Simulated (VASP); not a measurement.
Cd2I3, 5 atoms in the cell. It takes space group P4/mmm (No. 123, tetragonal). The conventional cell has a = 5.910 Å, b = 5.910 Å, c = 6.120 Å, α = 90.00°, β = 90.00°, γ = 90.00°. Cd (site symmetry mmm) has 2 I at 2.96 Å within 3.9 Å. Within 4.0 Å of I (site symmetry 4/mmm) lie 2 I at 3.06 Å. Within 5.5 Å of I (site symmetry 4/mmm) lie 12 I at 4.18 to 5.18 Å and 8 Cd at 4.25 Å. Within 3.9 Å of I (site symmetry 4/mmm) lie 4 Cd at 2.96 Å and 2 I at 3.06 Å. The cell was generated, and may not be a known phase.

- Program: VASP 6.6.1
- Task: relaxation of cell and atoms
- Functional: PBE
- Potentials or basis: VASP PAW PBE potentials, release 64 (Cd, I)
- Cutoff: 600 eV
- k mesh: 4 × 4 × 4
- Occupations: gaussian, width 0.1 eV
- Spin: no spin polarisation
- Dipole correction: no
- Further INCAR settings: ALGO = Normal; EDIFF = 1e-07; IBRION = 2; EDIFFG = -0.04; NSW = 90; ISIF = 3

Potentials or basis: VASP PAW PBE potentials, release 64 (Cd, I).

Run with:

```console
$ cat potpaw_PBE.64/Cd/POTCAR potpaw_PBE.64/I/POTCAR > POTCAR
$ mpirun -np 1 vasp_std > vasp.out
```

Hardware: 1 thread of Intel(R) Xeon(R) 6975P-C (Granite Rapids), on a shared host.

Question: How long does it take, and how much memory?

Answer: Wall time 5.4 min on 1 thread of Intel(R) Xeon(R) 6975P-C (Granite Rapids), with other jobs on the host, peak memory 0.41 GiB. Counts: scf iterations 83, k points 18, ion steps 7.
